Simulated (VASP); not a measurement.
# PtSe2 (P-3m1) in VASP: a series of runs

PtSe2 is run at these levels: PBE; tasks: relaxation of the atoms.

All numbers are computed with VASP 6.6.1; they aren't measurements. Logs are shortened: lines on timing, memory, paths and dates and some standing lists are left out, and cuts for length are marked.

## Step 1: The cell of the first run

It takes space group P-3m1 (No. 164, trigonal). Conventional cell: a = 3.639 Å, b = 3.639 Å, c = 6.306 Å, α = 90.00°, β = 90.00°, γ = 120.00°. Pt (site symmetry -3m) has 6 Se at 2.49 Å within 3.3 Å. Within 3.4 Å of Se (site symmetry 3m) lie 3 Pt at 2.49 Å and 3 Se at 3.40 Å.

## Step 2: Relaxation of the atoms, PBE (equal strain along all axes, cell held: -3.0 %)

The input, INCAR:

```
SYSTEM = PtSe2
  ALGO = Normal
  EDIFF = 1E-6
  EDIFFG = -0.008
  ENCUT = 520
  GGA = PE
  IBRION = 2
  ISIF = 2
  ISMEAR = 0
  LASPH = .TRUE.
  LCHARG = .FALSE.
  LREAL = .FALSE.
  LWAVE = .FALSE.
  NELM = 100
  NSW = 60
  PREC = Accurate
  SIGMA = 0.02
```

The input, KPOINTS:

```
k-points
0
G
  12 12 4
  0 0 0
```

The input, POSCAR:

```
PtSe2
1.0
    3.6390127012      0.0000000000      0.0000000000
   -1.8195063506      3.1514774439      0.0000000000
    0.0000000000      0.0000000000      6.3062926276
Pt Se
1 2
Direct
    0.0000000000      0.0000000000      0.0000000000
    0.6666666667      0.3333333333      0.7884682947
    0.3333333333      0.6666666667      0.2115317053
```

Potentials or basis: VASP PAW PBE potentials, release 64 (Pt, Se).

Command:

```sh
cat potpaw_PBE.64/Pt/POTCAR potpaw_PBE.64/Se/POTCAR > POTCAR
mpirun -np 1 vasp_std > vasp.out
```

OUTCAR:

```text
SYSTEM = PtSe2
   EDIFF = 1E-6
   EDIFFG = -0.008
   ENCUT = 520
   GGA = PE
   IBRION = 2
   ISIF = 2
   ISMEAR = 0
   LASPH = .TRUE.
   LREAL = .FALSE.
   NELM = 100
   NSW = 60
   PREC = Accurate

 ion  position               nearest neighbor table
   1  0.000  0.000  0.000-   2 2.49   3 2.49   3 2.49   2 2.49   2 2.49   3 2.49
   2  0.667  0.333  0.788-   1 2.49   1 2.49   1 2.49
   3  0.333  0.667  0.212-   1 2.49   1 2.49   1 2.49

  LATTYP: Found a hexagonal cell.
 ALAT       =     3.6390127012
 C/A-ratio  =     1.7329680178

  Lattice vectors:

 A1 = (   3.6390127012,   0.0000000000,   0.0000000000)
 A2 = (  -1.8195063506,   3.1514774439,   0.0000000000)
 A3 = (   0.0000000000,   0.0000000000,   6.3062926276)

Analysis of symmetry for initial positions (statically):
=====================================================================
 Subroutine PRICEL returns:
 Original cell was already a primitive cell.

 Routine SETGRP: Setting up the symmetry group for a
 hexagonal supercell.

 Subroutine GETGRP returns: Found 12 space group operations
 (whereof 12 operations were pure point group operations)
 out of a pool of 24 trial point group operations.

The static configuration has the point symmetry D_3d.

Analysis of symmetry for dynamics (positions and initial velocities):
=====================================================================
 Subroutine PRICEL returns:
 Original cell was already a primitive cell.

 Routine SETGRP: Setting up the symmetry group for a
 hexagonal supercell.

 Subroutine GETGRP returns: Found 12 space group operations
 (whereof 12 operations were pure point group operations)
 out of a pool of 24 trial point group operations.

The dynamic configuration has the point symmetry D_3d.

 Subroutine INISYM returns: Found 12 space group operations
 (whereof 12 operations are pure point group operations),
 and found     1 'primitive' translations

----------------------------------------------------------------------------------------

                                     Primitive cell

  volume of cell :      72.3222

  direct lattice vectors                    reciprocal lattice vectors
     3.639012701  0.000000000  0.000000000     0.274799810  0.158655744  0.000000000
    -1.819506351  3.151477444  0.000000000     0.000000000  0.317311489  0.000000000
     0.000000000  0.000000000  6.306292628     0.000000000  0.000000000  0.158571773

  length of vectors
     3.639012701  3.639012701  6.306292628     0.317311489  0.317311489  0.158571773

  position of ions in fractional coordinates (direct lattice)
     0.000000000  0.000000000  0.000000000
     0.666666667  0.333333333  0.788468295
     0.333333333  0.666666667  0.211531705

  ion indices of the primitive-cell ions
   primitive index   ion index
                 1           1
                 2           2
                 3           3

----------------------------------------------------------------------------------------

 KPOINTS: k-points

Automatic generation of k-mesh.
 Grid dimensions read from file:
 generate k-points for:   12   12    4

 Generating k-lattice:

  Cartesian coordinates                     Fractional coordinates (reciprocal lattice)
     0.022899984  0.013221312  0.000000000     0.083333333  0.000000000  0.000000000
     0.000000000  0.026442624  0.000000000     0.000000000  0.083333333  0.000000000
     0.000000000  0.000000000  0.039642943     0.000000000  0.000000000  0.250000000

  Length of vectors
     0.026442624  0.026442624  0.039642943

  Shift w.r.t. Gamma in fractional coordinates (k-lattice)
     0.000000000  0.000000000  0.000000000

 Subroutine IBZKPT returns following result:
 ===========================================

 Found     69 irreducible k-points:

 Following reciprocal coordinates:
            Coordinates               Weight
  0.000000  0.000000  0.000000      1.000000
  0.083333  0.000000  0.000000      6.000000
  0.166667  0.000000  0.000000      6.000000
  0.250000  0.000000  0.000000      6.000000
  0.333333  0.000000  0.000000      6.000000
  0.416667  0.000000  0.000000      6.000000
[... 16 lines left out ...]
  0.166667  0.000000  0.250000      6.000000
  0.000000  0.166667  0.250000      6.000000
 [... further k-points ...]
   k-points           NKPTS =     69   k-points in BZ     NKDIM =     69   number of bands    NBANDS=     15
   number of dos      NEDOS =    301   number of ions     NIONS =      3
   total plane-waves  NPLWV =  37632
   dimension x,y,z NGX =    28 NGY =   28 NGZ =   48
   dimension x,y,z NGXF=    56 NGYF=   56 NGZF=   96
   ions per type =               1   2
   NGX,Y,Z   is equivalent  to a cutoff of  12.79, 12.79, 12.65 a.u.
   NGXF,Y,Z  is equivalent  to a cutoff of  25.58, 25.58, 25.31 a.u.
 SYSTEM =  PtSe2
   PREC   = accura    normal or accurate (medium, high low for compatibility)
   ISTART =      0    job   : 0-new  1-cont  2-samecut
   ICHARG =      2    charge: 1-file 2-atom 10-const
   ISPIN  =      1    spin polarized calculation?
   LNONCOLLINEAR =      F non collinear calculations
   LSORBIT =      F    spin-orbit coupling
   LASPH  =      T    aspherical Exc in radial PAW
   ENCUT  =  520.0 eV  38.22 Ry    6.18 a.u.   6.77  6.77 11.73*2*pi/ulx,y,z
   NELM   =    100;   NELMIN=  2; NELMDL= -5     # of ELM steps
   EDIFF  = 0.1E-05   stopping-criterion for ELM
   LREAL  =      F    real-space projection
   EDIFFG = -.8E-02   stopping-criterion for IOM
   NSW    =     60    number of steps for IOM
   IBRION =      2    ionic relax: 0-MD 1-quasi-New 2-CG
   NFREE  =      1    steps in history (QN), initial steepest desc. (CG)
   ISIF   =      2    stress and relaxation
   ISYM   =      2    0-nonsym 1-usesym 2-fastsym
   POTIM  = 0.5000    time-step for ionic-motion
   TEBEG  =    0.0;   TEEND  =   0.0 temperature during run
   PSTRESS=    0.0 pullay stress
   NELECT =      22.0000    total number of electrons
   NUPDOWN=      -1.0000    fix difference up-down
   EMIN   =  10.00;   EMAX   =-10.00  energy-range for DOS
   EFERMI =   0.00;   METHOD = LEGACY
   ISMEAR =     0;   SIGMA  =   0.02  broadening in eV -4-tet -1-fermi 0-gaus
   EFERMI_NEDOS =   21; number of points for ismear=-14 and -15
   IALGO  =     38    algorithm
   IMIX   =      4    mixing-type and parameters
     AMIX     =   0.40;   BMIX     =  1.00
     AMIX_MAG =   1.60;   BMIX_MAG =  1.00
  volume/ion in A,a.u.               =      24.11       162.68
  Fermi-wavevector in a.u.,A,eV,Ry     =   1.101011  2.080610 16.493333  1.212226
  Thomas-Fermi vector in A             =   2.237432
   LORBIT       =      0    0 simple, 1 ext, 2 COOP (PROOUT), +10 PAW based schemes
   GGA     = PE    functional components
   LHFCALC =     F    Hartree Fock is set to
   AEXX    =    0.0000 exact exchange contribution
   IVDW    =     0    specifies the selected vdW correction
   LEPSILON=     F    determine dielectric tensor
   LRPA    =     F    only Hartree local field effects (RPA)
 conjugate gradient relaxation of ions
 non-spin polarized calculation
 Gauss-broadening in eV      SIGMA  =   0.02
  energy-cutoff  :      520.00
  volume of cell :       72.32
 maximum number of plane-waves:      1979
   NGX = 13   NGY = 13   NGZ = 23

--------------------------------------- Ionic step        1  -------------------------------------------

 number of electron      22.0000004 magnetization

 Free energy of the ion-electron system (eV)
  ---------------------------------------------------
  ext. energy  EPLUGINS =         0.00000000
  ---------------------------------------------------
  free energy    TOTEN  =       -14.21818693 eV

  energy without entropy =      -14.21818693  energy(sigma->0) =      -14.21818693

------------------------ aborting loop because EDIFF is reached ----------------------------------------

  FORCE on cell =-STRESS in cart. coord.  units (eV):
  Direction    XX          YY          ZZ          XY          YZ          ZX
  --------------------------------------------------------------------------------------
  -------------------------------------------------------------------------------------
  Total        3.1512090      3.1512090      1.3085343      0.0000000     -0.0000000      0.0000000
  in kB       69.8097210     69.8097210     28.9883696      0.0000000     -0.0000000      0.0000000
  external PRESSURE =      56.2026039 kB  Pullay stress =       0.0000000 kB
[... 59 lines left out ...]
  energy  without entropy=      -14.2310657024  energy(sigma->0) =      -14.23106570

--------------------------------------- Ionic step        3  -------------------------------------------

 number of electron      22.0000003 magnetization

 Free energy of the ion-electron system (eV)
  ---------------------------------------------------
  ext. energy  EPLUGINS =         0.00000000
  ---------------------------------------------------
  free energy    TOTEN  =       -14.23352874 eV

  energy without entropy =      -14.23352874  energy(sigma->0) =      -14.23352874

 E-fermi :   4.0486     XC(G=0):  -9.5241

 val. band max:        3.9004143746   @ k =   0.0833   0.0833   0.0000
 cond. band min:       4.8042145865   @ k =   0.0000   0.2500   0.2500
 fundamental gap:      0.9038002119
 Fermi energy:         4.0486332829

 k-point     1 :       0.0000    0.0000    0.0000
  band No.  band energies     occupation
      1     -10.4769      2.00000
      2      -8.6727      2.00000
      3      -1.9346      2.00000
      4      -1.3512      2.00000
      5      -1.3512      2.00000
      6       0.7743      2.00000
      7       0.7743      2.00000
      8       2.0111      2.00000
      9       3.7255      2.00000
     10       3.8441      2.00000
     11       3.8441      2.00000
     12       6.6358      0.00000
     13       6.6358      0.00000
     14       8.4105      0.00000
     15       9.2504      0.00000
[... 397 lines left out ...]
 k-point    24 :       0.0000    0.1667    0.2500
  band No.  band energies     occupation
      1     -10.1307      2.00000
      2      -8.7425      2.00000
      3      -1.5898      2.00000
      4      -1.2274      2.00000
      5      -1.1987      2.00000
      6       0.2481      2.00000
      7       0.6231      2.00000
      8       1.5670      2.00000
      9       3.0881      2.00000
     10       3.7968      2.00000
     11       3.8625      2.00000
     12       5.3009      0.00000
     13       6.2778      0.00000
     14       9.9695      0.00000
     15      10.3564      0.00000

 [... further k-points ...]

------------------------ aborting loop because EDIFF is reached ----------------------------------------

  FORCE on cell =-STRESS in cart. coord.  units (eV):
  Direction    XX          YY          ZZ          XY          YZ          ZX
  --------------------------------------------------------------------------------------
  -------------------------------------------------------------------------------------
  Total        2.2018007      2.2018007      0.1454483      0.0000000      0.0000000      0.0000000
  in kB       48.7771796     48.7771796      3.2221610      0.0000000      0.0000000      0.0000000
  external PRESSURE =      33.5921734 kB  Pullay stress =       0.0000000 kB
[... 18 lines left out ...]
  FREE ENERGIE OF THE ION-ELECTRON SYSTEM (eV)
  ---------------------------------------------------
  free  energy   TOTEN  =       -14.2335287352 eV

  energy  without entropy=      -14.2335287352  energy(sigma->0) =      -14.23352874

 reached required accuracy - stopping structural energy minimisation
```

It took 63 s on 1 thread of Intel Xeon 6975P-C (Granite Rapids), shared host; peak memory 0.24 GiB.

Results:

- Free energy: -14.2335 eV
- Energy gained by relaxing: 5.1 meV/atom
- Ionic steps: 3
- Pressure after relaxing: 3.4 GPa
- Largest force after relaxing: 0.007 eV/Å
- Band gap on the k mesh: 0.90 eV (least direct gap 1.07 eV)

Forces in eV/Å, atoms in the order of the input:
```
Pt   0.000  0.000  0.000
Se   0.000  0.000  0.007
Se   0.000  0.000 -0.007
```

Stress tensor (GPa, compression positive):
```
4.88 0.00 0.00
0.00 4.88 0.00
0.00 0.00 0.32
```

Step by step:
```tsv
step	energy change (eV)	largest force (eV/Å)	pressure (GPa)
1	0.0000	0.4385	5.62
2	-0.0129	0.1738	4.28
3	-0.0153	0.0068	3.36
```

Final structure:
```yaml
crystal:
  lattice:
    - [3.63901, 0.00000, 0.00000]
    - [-1.81951, 3.15148, 0.00000]
    - [0.00000, 0.00000, 6.30629]
  atoms:
    - { symbol: Pt, position: [0.00000, 0.00000, 0.00000] }
    - { symbol: Se, position: [0.66667, 0.33333, 0.78274] }
    - { symbol: Se, position: [0.33333, 0.66667, 0.21726] }
```

Levels at points of the mesh, in eV from the valence-band top:
| k point | band 9 | band 10 | band 11 | band 12 | band 13 | band 14 |
| --- | --- | --- | --- | --- | --- | --- |
| (0.00, 0.00, 0.00) | -0.17 | -0.06 | -0.06 | 2.74 | 2.74 | 4.51 |
| (0.50, 0.00, 0.00) | -2.21 | -2.06 | -1.90 | 1.95 | 2.62 | 4.88 |
| (0.00, 0.00, 0.50) | -1.40 | -0.11 | -0.11 | 2.86 | 2.86 | 5.49 |
| (0.50, 0.00, 0.50) | -2.11 | -1.80 | -1.48 | 2.35 | 2.42 | 4.30 |

Caveat: the cell differs from its parent crystal (equal strain along all axes, cell held: -3.0 %); spin-orbit coupling is left out, which moves the levels of the heavy elements; this functional lacks dispersion, which binds layers or chains, so the pressure and a relaxed spacing across them are unreliable. A k mesh can miss the band edges.

## Step 3: Relaxation of the atoms, PBE (equal strain along all axes, cell held: -2.0 %)

The input, INCAR:

```
SYSTEM = PtSe2
PREC = Accurate
ENCUT = 520
EDIFF = 1E-6
ISMEAR = 0
SIGMA = 0.02
LREAL = .FALSE.
LASPH = .TRUE.
NELM = 60
ALGO = Normal
ISIF = 2
LWAVE = .FALSE.
LCHARG = .FALSE.
GGA = PE
IBRION = 2
NSW = 60
EDIFFG = -0.008
```

The input, KPOINTS:

```
Automatic mesh
0
G
  12 12 4
  0 0 0
```

The input, POSCAR:

```
PtSe2
1.0
    3.6765282961      0.0000000000      0.0000000000
   -1.8382641480      3.1839669021      0.0000000000
    0.0000000000      0.0000000000      6.3713059537
Pt Se
1 2
Direct
    0.0000000000      0.0000000000      0.0000000000
    0.6666666667      0.3333333333      0.7938766921
    0.3333333333      0.6666666667      0.2061233079
```

Potentials or basis: VASP PAW PBE potentials, release 64 (Pt, Se).

Command:

```sh
cat potpaw_PBE.64/Pt/POTCAR potpaw_PBE.64/Se/POTCAR > POTCAR
mpirun -np 1 vasp_std > vasp.out
```

Run time: 80 s. Hardware: 1 thread of Intel Xeon 6975P-C (Granite Rapids), shared host; peak memory 0.24 GiB.

It converged, with:

| Item | Value |
| --- | --- |
| Free energy | -14.2727 eV |
| Energy gained by relaxing | 4.8 meV/atom |
| Ionic steps | 4 |
| Pressure after relaxing | 2.1 GPa |
| Band gap on the k mesh | 0.90 eV (least direct gap 1.07 eV) |

Stress tensor (GPa, compression positive):
```
3.12 0.00 0.00
0.00 3.12 0.00
0.00 0.00 0.17
```

The path:
| step | energy change (eV) | largest force (eV/Å) | pressure (GPa) |
| --- | --- | --- | --- |
| 1 | 0.0000 | 0.4217 | 4.21 |
| 2 | -0.0120 | 0.1728 | 3.00 |
| 3 | -0.0145 | 0.0081 | 2.11 |
| 4 | -0.0145 | 0.0004 | 2.14 |

Final structure:
```cif
data_structure
_symmetry_space_group_name_H-M 'P 1'
_symmetry_Int_Tables_number 1
_cell_length_a 3.6765
_cell_length_b 3.6765
_cell_length_c 6.3713
_cell_angle_alpha 90.000
_cell_angle_beta 90.000
_cell_angle_gamma 120.000
_cell_volume 74.58
loop_
_atom_site_label
_atom_site_type_symbol
_atom_site_fract_x
_atom_site_fract_y
_atom_site_fract_z
_atom_site_occupancy
Pt1 Pt 0.00000 0.00000 0.00000 1
Se1 Se 0.66667 0.33333 0.78840 1
Se2 Se 0.33333 0.66667 0.21160 1
```

Levels at points of the mesh, in eV from the valence-band top:
| k point | band 7 | band 8 | band 9 | band 10 | band 11 | band 12 | band 13 | band 14 | band 15 |
| --- | --- | --- | --- | --- | --- | --- | --- | --- | --- |
| (0.00, 0.00, 0.00) | -3.09 | -1.78 | -0.18 | -0.12 | -0.12 | 2.72 | 2.72 | 4.40 | 5.30 |
| (0.50, 0.00, 0.00) | -2.53 | -2.48 | -2.10 | -2.08 | -1.96 | 1.98 | 2.59 | 4.81 | 6.07 |
| (0.00, 0.00, 0.50) | -3.09 | -1.60 | -1.36 | -0.17 | -0.17 | 2.82 | 2.82 | 5.42 | 6.22 |
| (0.50, 0.00, 0.50) | -2.63 | -2.48 | -2.15 | -1.88 | -1.44 | 2.34 | 2.37 | 4.34 | 5.63 |

Caveat: the cell differs from its parent crystal (equal strain along all axes, cell held: -2.0 %); spin-orbit coupling is left out, which moves the levels of the heavy elements; this functional lacks dispersion, which binds layers or chains, so the pressure and a relaxed spacing across them are unreliable.

## Step 4: Relaxation of the atoms, PBE (equal strain along all axes, cell held: -1.0 %)

The input, INCAR:

```
SYSTEM = PtSe2
PREC = Accurate
ENCUT = 520
EDIFF = 1E-6
ISMEAR = 0
SIGMA = 0.02
LREAL = .False.
LASPH = .True.
NELM = 100
ALGO = Normal
ISIF = 2
LWAVE = .False.
LCHARG = .False.
GGA = PE
IBRION = 2
NSW = 60
EDIFFG = -0.008
```

The input, KPOINTS:

```
Automatic mesh
0
Gamma
  12 12 4
  0 0 0
```

The input, POSCAR:

```
PtSe2
1.0
    3.7140438909      0.0000000000      0.0000000000
   -1.8570219455      3.2164563603      0.0000000000
    0.0000000000      0.0000000000      6.4363192797
Pt Se
1 2
Direct
    0.0000000000      0.0000000000      0.0000000000
    0.6666666667      0.3333333333      0.7990307396
    0.3333333333      0.6666666667      0.2009692604
```

Command:

```sh
cat potpaw_PBE.64/Pt/POTCAR potpaw_PBE.64/Se/POTCAR > POTCAR
mpirun -np 1 vasp_std > vasp.out
```

Wall time 70 s (1 thread of Intel Xeon 6975P-C (Granite Rapids), shared host); peak memory 0.25 GiB.

It converged, with:

* Free energy: -14.2956 eV
* Energy gained by relaxing: 4.4 meV/atom
* Ionic steps: 3
* Pressure after relaxing: 1.0 GPa
* Band gap on the k mesh: 0.89 eV (least direct gap 1.05 eV)

Stress tensor (GPa, compression positive):
```
1.49 0.00 0.00
0.00 1.49 0.00
0.00 0.00 0.07
```

The path:
| step | energy change (eV) | largest force (eV/Å) | pressure (GPa) |
| --- | --- | --- | --- |
| 1 | 0.0000 | 0.3970 | 2.88 |
| 2 | -0.0108 | 0.1680 | 1.81 |
| 3 | -0.0132 | 0.0005 | 1.02 |

Final structure:
```
Pt Se
1.0
     3.71404    0.00000    0.00000
    -1.85702    3.21646    0.00000
     0.00000    0.00000    6.43632
Pt Se
1 2
Direct
  0.00000 0.00000 0.00000
  0.66667 0.33333 0.79380
  0.33333 0.66667 0.20620
```

Levels at points of the mesh, in eV from the valence-band top:
| k point | band 7 | band 8 | band 9 | band 10 | band 11 | band 12 | band 13 | band 14 | band 15 |
| --- | --- | --- | --- | --- | --- | --- | --- | --- | --- |
| (0.00, 0.00, 0.00) | -3.07 | -1.68 | -0.20 | -0.20 | -0.20 | 2.68 | 2.68 | 4.29 | 5.25 |
| (0.50, 0.00, 0.00) | -2.50 | -2.50 | -2.14 | -2.03 | -1.96 | 1.97 | 2.55 | 4.73 | 6.06 |
| (0.00, 0.00, 0.50) | -3.07 | -1.47 | -1.33 | -0.23 | -0.23 | 2.76 | 2.76 | 5.34 | 6.03 |
| (0.50, 0.00, 0.50) | -2.57 | -2.51 | -2.19 | -1.96 | -1.41 | 2.25 | 2.36 | 4.37 | 5.68 |

Caveat: the cell differs from its parent crystal (equal strain along all axes, cell held: -1.0 %); spin-orbit coupling is left out, which moves the levels of the heavy elements; this functional lacks dispersion, which binds layers or chains, so the pressure and a relaxed spacing across them are unreliable. A k mesh can miss the band edges.

## Step 5: The runs side by side

| cell | gap on the mesh (eV) | pressure (GPa) |
| --- | --- | --- |
| atoms relaxed from a = 3.639, b = 3.639, c = 6.306 Å, angles 90.0, 90.0, 120.0°, 3 atoms, atomic positions A | 0.90 | 3.4 |
| atoms relaxed from a = 3.677, b = 3.677, c = 6.371 Å, angles 90.0, 90.0, 120.0°, 3 atoms, atomic positions B | 0.90 | 2.1 |
| atoms relaxed from a = 3.714, b = 3.714, c = 6.436 Å, angles 90.0, 90.0, 120.0°, 3 atoms, atomic positions C | 0.89 | 1.0 |

Alike in all rows: task relaxation of the atoms; level PBE; potentials or basis VASP PAW PBE potentials, release 64 (Pt, Se); no spin polarisation; k mesh 12 × 12 × 4; cutoff (eV) 520; smearing gaussian 0.02 eV.

Caveats: spin-orbit coupling is left out, which moves the levels of the heavy elements; this functional lacks dispersion, which binds layers or chains, so the pressure and a relaxed spacing across them are unreliable.

Total energies depend on the potentials used, so only differences within one code and one set of settings carry meaning.
